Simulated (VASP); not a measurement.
A run of VASP 6.6.1 is set up as follows.

Contents of INCAR:

```
  PREC = Accurate
  ENCUT = 520
  EDIFF = 1E-6
  ISMEAR = 0
  SIGMA = 0.1
  LREAL = Auto
  LASPH = True
  NELM = 100
  ALGO = Normal
  ISIF = 2
  LWAVE = False
  LCHARG = False
  GGA = PE
  IBRION = 2
  NSW = 80
  EDIFFG = -0.03
  KPAR = 2
```

Contents of KPOINTS:

```
Automatic mesh
0
Gamma
  3 3 1
```

The input POSCAR:

```
PW12C12
1.0
    5.7920000000      0.0000000000      0.0000000000
   -2.8960000000      5.0160190000      0.0000000000
    0.0000000000      0.0000000000     20.0972500000
W C P
12 12 1
Selective dynamics
Direct
    0.0000000000      0.0000000000      0.0497581000  F F F
    0.0000000000      0.0000000000      0.1910162000  T T T
    0.0000000000      0.0000000000      0.3322743000  T T T
    0.0000000000      0.5000000000      0.0497581000  F F F
    0.0000000000      0.5000000000      0.1910162000  T T T
    0.0000000000      0.5000000000      0.3322743000  T T T
    0.5000000000      0.0000000000      0.0497581000  F F F
    0.5000000000      0.0000000000      0.1910162000  T T T
    0.5000000000      0.0000000000      0.3322743000  T T T
    0.5000000000      0.5000000000      0.0497581000  F F F
    0.5000000000      0.5000000000      0.1910162000  T T T
    0.5000000000      0.5000000000      0.3322743000  T T T
    0.3333333000      0.1666667000      0.1203871000  F F F
    0.3333333000      0.1666667000      0.2616452000  T T T
    0.3333333000      0.1666667000      0.4029034000  T T T
    0.3333333000      0.6666667000      0.1203871000  F F F
    0.3333333000      0.6666667000      0.2616452000  T T T
    0.3333333000      0.6666667000      0.4029034000  T T T
    0.8333333000      0.1666667000      0.1203871000  F F F
    0.8333333000      0.1666667000      0.2616452000  T T T
    0.8333333000      0.1666667000      0.4029034000  T T T
    0.8333333000      0.6666667000      0.1203871000  F F F
    0.8333333000      0.6666667000      0.2616452000  T T T
    0.8333333000      0.6666667000      0.4029034000  T T T
    0.6550600000      0.8459128000      0.4501735000  T T T
```

Potentials or basis: VASP PAW PBE potentials, release 64 (W_sv, C, P).

Launch:

```sh
$ cat potpaw_PBE.64/W_sv/POTCAR potpaw_PBE.64/C/POTCAR potpaw_PBE.64/P/POTCAR > POTCAR
$ mpirun -np 4 vasp_std > vasp.out
```

Q: What does it give for the energy gained by relaxing?

A: 80.9 meV/atom.

Q: Estimate the band gap on the k mesh.

A: Zero (an odd number of electrons rules out a gap without spin polarisation).

The path:
```csv
step,energy change (eV),largest force on free atoms (eV/Å),pressure (GPa)
1,0.0000,4.5816,-1.86
2,-0.7201,4.9236,1.82
3,-1.6600,1.3060,-0.46
4,-1.9274,0.6830,0.14
5,-1.9307,0.6556,0.23
6,-1.9929,0.5468,0.13
7,-1.9970,0.4917,0.13
8,-2.0072,0.2723,0.28
9,-2.0083,0.1673,0.24
10,-2.0138,0.1365,0.31
11,-2.0140,0.1481,0.33
12,-2.0182,0.1017,0.43
13,-2.0186,0.1624,0.49
14,-2.0208,0.0915,0.61
15,-2.0208,0.1043,0.64
16,-2.0222,0.0740,0.76
17,-2.0223,0.0621,0.74
18,-2.0227,0.0336,0.78
19,-2.0227,0.0363,0.79
20,-2.0229,0.0298,0.81
```

Caveat: the k points lie up to 0.42 Å⁻¹ apart, too coarse for converged energies and pressures of a metal; there is no dipole correction, which matters where the two faces differ; spin-orbit coupling is left out, which moves the levels of the heavy elements; an odd number of electrons without spin polarisation forces a metal; a magnetic or distorted state may lie lower.

Time and hardware: the PBE relaxation behind this (25 atoms in its input) needed 54 min (wall time) on 4 MPI ranks of Intel Xeon Platinum 8488C (Sapphire Rapids). The host was shared with other jobs.
